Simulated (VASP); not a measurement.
**MgSi11N15 (a cell with a defect): single point with PBE**

System: MgSi11N15 (a cell with a defect).

```
Si N Mg
1.0
     7.66339    0.00000    0.00000
    -3.83169    6.63669    0.00000
     0.00000    0.00000    5.85228
Si N Mg
11 15 1
Direct
  0.23759 0.81851 0.34978
  0.38335 0.22098 0.12852
  0.80986 0.59041 0.12123
  0.17530 0.39526 0.37083
  0.59663 0.78189 0.37334
  0.77007 0.19688 0.14048
  0.24101 0.82372 0.85381
  0.90634 0.71607 0.61776
  0.18800 0.41310 0.88898
  0.59368 0.77721 0.88395
  0.80909 0.14402 0.64096
  0.33873 0.65787 0.36313
  0.64945 0.33465 0.17529
  0.97216 0.68310 0.35716
  0.29744 0.95995 0.09983
  0.68554 0.72841 0.12770
  0.27576 0.24787 0.36372
  0.02712 0.34835 0.12629
  0.70315 0.04716 0.38744
  0.33967 0.66989 0.86742
  0.93996 0.62775 0.86320
  0.29223 0.94034 0.60378
  0.70252 0.75224 0.62754
  0.36200 0.33882 0.89785
  0.04427 0.33096 0.63529
  0.69466 0.04842 0.88941
  0.43508 0.25339 0.61861
```

```yaml
Program: VASP 6.6.1
Task: single point
Functional: PBE
Potentials_or_basis: VASP PAW PBE potentials, release 64 (Si, N, Mg)
Cutoff: 520 eV
k_mesh: 1 × 1 × 1
Occupations: fermi-dirac, width 0.01 eV
Spin: no spin polarisation
```

| Quantity | Value |
| --- | --- |
| Largest force | 1.573 eV/Å |

Forces on the atoms (eV/Å):
```
Si  -0.177  0.095  0.287
Si   0.133  0.050 -0.096
Si   0.175  0.153  0.056
Si  -0.003  0.218 -0.066
Si   0.027 -0.068 -0.113
Si   0.096 -0.038 -0.173
Si  -0.513 -0.570  0.468
Si  -0.044  0.308 -0.062
Si   0.062 -0.040 -0.110
Si  -0.018 -0.048 -0.016
Si   0.491 -0.520 -0.244
N   -0.113  0.186  0.133
N    0.138  0.037 -0.393
N   -0.070 -0.085  0.034
N    0.120  0.013  0.276
N    0.014 -0.116 -0.043
N    0.045  0.279 -0.209
N    0.045  0.095 -0.091
N    0.033 -0.112 -0.223
N    0.039 -0.069  0.052
N    0.745  1.349  0.313
N   -1.272 -0.360  0.527
N   -0.021  0.115 -0.028
N    0.077 -0.066 -0.117
N    0.011  0.014 -0.078
N    0.160 -0.035 -0.115
Mg  -0.181 -0.784  0.030
```

Levels at points of the mesh, in eV from the Fermi level:
| k point | band 57 | band 58 | band 59 | band 60 | band 61 | band 62 | band 63 | band 64 |
| --- | --- | --- | --- | --- | --- | --- | --- | --- |
| (0.00, 0.00, 0.00) | -0.73 | -0.61 | -0.45 | -0.32 | 1.78 | 2.88 | 3.50 | 3.83 |

Wall time 62 s on 1 thread of Intel Xeon 8481C, on a shared host, peak memory 0.38 GiB.

Caveat: the k points lie up to 1.07 Å⁻¹ apart, too coarse for converged energies, forces and pressures; the cell carries a net charge on a neutralising background, which shifts energy and pressure; the cell is charged against a uniform background, so pressure and absolute levels hang on convention.
